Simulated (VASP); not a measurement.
HfSi3O2, 12 atoms in the cell. The typed cell holds 12 atoms: a = 3.650 Å, b = 3.809 Å, c = 12.173 Å, α = 86.25°, β = 85.37°, γ = 89.27°. 

```yaml
Program: VASP 6.6.1
Task: relaxation of cell and atoms
Functional: PBE
Potentials_or_basis: VASP PAW PBE potentials, release 64 (Hf_pv, Si, O)
Cutoff: 600 eV
k_mesh: 6 × 6 × 2
Occupations: gaussian, width 0.2 eV
Spin: no spin polarisation
Dipole_correction: no
Further_INCAR_settings: ALGO = Normal; EDIFF = 1e-06; IBRION = 2; EDIFFG = -0.025; NSW = 80; ISIF = 3
```

Potentials or basis: VASP PAW PBE potentials, release 64 (Hf_pv, Si, O).

Run with:

```bash
$ cat potpaw_PBE.64/Hf_pv/POTCAR potpaw_PBE.64/Si/POTCAR potpaw_PBE.64/O/POTCAR > POTCAR
$ mpirun -np 1 vasp_std > vasp.out
```

Hardware: 1 thread of Intel(R) Xeon(R) 6975P-C (Granite Rapids) (shared host).

How long does it take, and how much memory?

Run time: 69 min on 1 thread of Intel(R) Xeon(R) 6975P-C (Granite Rapids), on a shared host, peak memory 0.49 GiB. Counts: scf iterations 302, k points 40, ion steps 39.
